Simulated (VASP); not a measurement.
Here is a VASP 6.6.1 calculation.

Contents of INCAR:

```
  PREC = Accurate
  ENCUT = 520
  EDIFF = 1E-6
  ISMEAR = 0
  SIGMA = 0.2
  LREAL = F
  LASPH = T
  NELM = 100
  ALGO = Fast
  ISIF = 2
  LWAVE = F
  LCHARG = F
  GGA = PE
  NBANDS = 40
```

Contents of KPOINTS:

```
regular mesh
0
Gamma
  8 8 4
```

POSCAR

```
Ti3AlN4
1.0
    2.9736551000      0.0000000000      0.0000000000
    0.0000000000      2.9736551000      0.0000000000
    0.0000000000      0.0000000000      8.4631224000
Ti Al N
3 1 4
Direct
    0.0000000000      0.0000000000      0.0000000000
    0.5000000000      0.5000000000      0.2427080000
    0.5000000000      0.5000000000      0.7572920000
    0.0000000000      0.0000000000      0.5000000000
    0.0000000000      0.0000000000      0.2596180000
    0.5000000000      0.5000000000      0.5000000000
    0.0000000000      0.0000000000      0.7403820000
    0.5000000000      0.5000000000      0.0000000000
```

Potentials or basis: VASP PAW PBE potentials, release 64 (Ti_sv, Al, N).

Launch:

```bash
$ cat potpaw_PBE.64/Ti_sv/POTCAR potpaw_PBE.64/Al/POTCAR potpaw_PBE.64/N/POTCAR > POTCAR
$ mpirun -np 1 vasp_std > vasp.out
```

(1) Estimate the largest force.

(2) Estimate the pressure.

(3) Predict the band gap on the k mesh.

## Answers

(1) 0.027 eV/Å.

(2) 0.4 GPa.

(3) zero (an odd number of electrons rules out a gap without spin polarisation).

Caveat: an odd number of electrons without spin polarisation forces a metal; a magnetic or distorted state may lie lower.

Run time: the PBE single point behind this (8 atoms in its input) took 7.2 min (wall time) on one MPI rank of virtual AMD Turin. The host was shared, so the time is rough.
